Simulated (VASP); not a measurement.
The system is PtS2.

```
Pt S
1.0
     3.54320    0.00000    0.00000
    -1.77160    3.06850    0.00000
     0.00000    0.00000    5.03880
Pt S
1 2
Direct
  0.00000 0.00000 0.00000
  0.33333 0.66667 0.22700
  0.66667 0.33333 0.77300
```

```yaml
Program: VASP 6.6.1
Task: relaxation of cell and atoms
Functional: LDA
Potentials_or_basis: VASP PAW LDA potentials, release 64 (Pt, S)
Cutoff: 600 eV
k_mesh: 10 × 10 × 6
Occupations: fermi-dirac, width 0.1 eV
Spin: no spin polarisation
```

At the start: pressure 3.6 GPa; volume 18.26 Å³/atom.

Where does the relaxation end?

Over 27 steps the energy falls by 31.8 meV/atom and the volume is 16.60 Å³/atom (-9.1 %); space group P-3m1 (No. 164, to 0.1 Å) before and after.

The path:
| step | energy change (eV) | largest force (eV/Å) | pressure (GPa) | volume (Å³) |
| --- | --- | --- | --- | --- |
| 1 | 0.0000 | 0.8072 | 3.60 | 54.78 |
| 2 | 0.0383 | 0.4669 | -7.54 | 58.10 |
| 3 | -0.0253 | 0.2806 | -1.15 | 56.02 |
| 4 | -0.0371 | 0.1834 | -0.84 | 55.49 |
| 5 | -0.0438 | 0.0324 | -0.36 | 54.69 |
| 6 | -0.0498 | 0.0888 | 0.15 | 54.11 |
| 7 | -0.0629 | 0.2640 | 1.94 | 52.36 |
| 8 | -0.0533 | 0.6320 | 6.75 | 48.86 |
| 9 | -0.0646 | 0.4265 | 3.73 | 51.05 |
| 10 | -0.0654 | 0.4233 | 3.69 | 51.01 |
| 11 | -0.0678 | 0.4136 | 3.58 | 50.89 |
| 12 | -0.0723 | 0.3946 | 3.45 | 50.64 |
| 13 | -0.0798 | 0.3575 | 3.16 | 50.15 |
| 14 | -0.0879 | 0.2743 | 2.78 | 49.14 |
| 15 | -0.0877 | 0.2356 | 2.73 | 48.77 |
| 16 | -0.0880 | 0.2486 | 2.75 | 48.89 |
| 17 | -0.0912 | 0.1975 | 2.02 | 49.16 |
| 18 | -0.0951 | 0.0607 | 0.14 | 49.91 |
| 19 | -0.0951 | 0.0524 | 0.01 | 49.96 |
| 20 | -0.0951 | 0.0557 | 0.07 | 49.94 |
| 21 | -0.0952 | 0.0518 | 0.03 | 49.93 |
| 22 | -0.0953 | 0.0407 | 0.06 | 49.89 |
| 23 | -0.0954 | 0.0179 | 0.05 | 49.82 |
| 24 | -0.0953 | 0.0279 | 0.04 | 49.68 |
| 25 | -0.0954 | 0.0040 | 0.04 | 49.77 |
| 26 | -0.0954 | 0.0019 | 0.04 | 49.77 |
| 27 | -0.0955 | 0.0014 | -0.01 | 49.79 |

Final structure:
```
Pt S
1.0
     3.56292    0.00000    0.00000
    -1.78146    3.08558    0.00000
     0.00000    0.00000    4.52860
Pt S
1 2
Cartesian
  0.0000 0.0000 0.0000
  0.0000 2.0571 1.1876
  1.7815 1.0285 3.3410
```

Run time: the LDA cell relaxation behind this (3 atoms in its input) took 5.3 min on one MPI rank of Intel Xeon 6975P-C (Granite Rapids). Command: `mpirun -np 1 vasp_std > vasp.out`. The host was shared, so the time is rough.
